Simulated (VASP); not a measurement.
Wanted: the native input for a VASP 6.6.1 run.

* Task: single point
* Functional: r2SCAN
* Potentials or basis: VASP PAW PBE potentials, release 64 (Mn_pv, S)
* Cutoff: 520 eV
* k mesh: 4 × 8 × 8
* Occupations: fermi-dirac, width 0.05 eV
* Spin: no spin polarisation
* Dipole correction: no
* Further INCAR settings: ALGO = Normal; EDIFF = 1e-07; NBANDS = 27

MnS:

```
Mn S
1.0
     0.00000    5.20900    5.20900
     2.60450    0.00000    2.60450
     2.60450    2.60450    0.00000
Mn S
2 2
Direct
  0.00000 0.00000 0.00000
  0.50000 0.00000 0.00000
  0.25000 0.50000 0.50000
  0.75000 0.50000 0.50000
```

One way to write it, as run:

POSCAR

```
MnS
1.0
    0.0000000000      5.2090000000      5.2090000000
    2.6045000000      0.0000000000      2.6045000000
    2.6045000000      2.6045000000      0.0000000000
Mn S
2 2
Direct
    0.0000000000      0.0000000000      0.0000000000
    0.5000000000      0.0000000000      0.0000000000
    0.2500000000      0.5000000000      0.5000000000
    0.7500000000      0.5000000000      0.5000000000
```

INCAR.step1

```
SYSTEM = MnS
PREC     = Accurate       ! precision mode
ENCUT    = 520            ! plane-wave cutoff, eV
ISMEAR   = -1             ! smearing method
SIGMA    = 0.05           ! smearing width, eV
LREAL    = .FALSE.        ! projectors in reciprocal space
LASPH    = .TRUE.         ! aspherical terms in the spheres
NELM     = 100            ! most SCF steps
NBANDS   = 27             ! bands
GGA      = PE             ! functional
ALGO     = Normal         ! electronic algorithm
EDIFF    = 1E-4           ! SCF threshold, eV
LWAVE    = .TRUE.         ! write WAVECAR
LCHARG   = .FALSE.        ! write CHGCAR
```

INCAR.step2

```
SYSTEM = MnS
PREC     = Accurate       ! precision mode
ENCUT    = 520            ! plane-wave cutoff, eV
EDIFF    = 1E-7           ! SCF threshold, eV
ISMEAR   = -1             ! smearing method
SIGMA    = 0.05           ! smearing width, eV
LREAL    = .FALSE.        ! projectors in reciprocal space
LASPH    = .TRUE.         ! aspherical terms in the spheres
NELM     = 100            ! most SCF steps
ALGO     = Normal         ! electronic algorithm
ISIF     = 2              ! what is computed and relaxed
LWAVE    = .FALSE.        ! write WAVECAR
LCHARG   = .FALSE.        ! write CHGCAR
METAGGA  = R2SCAN         ! meta-GGA
LMIXTAU  = .TRUE.       
NBANDS   = 27             ! bands
ISTART   = 1
```

KPOINTS

```
regular mesh
0
G
  4 8 8
  0 0 0
```

Potentials or basis: VASP PAW PBE potentials, release 64 (Mn_pv, S).

Run with:

```bash
$ cat potpaw_PBE.64/Mn_pv/POTCAR potpaw_PBE.64/S/POTCAR > POTCAR
$ cp INCAR.step1 INCAR
$ mpirun -np 1 vasp_std > vasp.out
$ cp INCAR.step2 INCAR
$ mpirun -np 1 vasp_std > vasp.out
```

It gave:

The pressure is -21.6 GPa. The band gap on the k mesh is zero (bands 19 and 20 overlap by 0.39 eV).

Caveat: the cell stands under tension; the PAW data sets were made with another functional, which shifts forces and pressure a little; the run has no spin polarisation; semilocal functionals often make such compounds metallic where correlation or magnetic order opens a gap, which also shifts bond lengths.

It took 8.1 min on 1 thread of Oxide Virtual Turin-like Processor, on a shared host, peak memory 0.2 GiB.
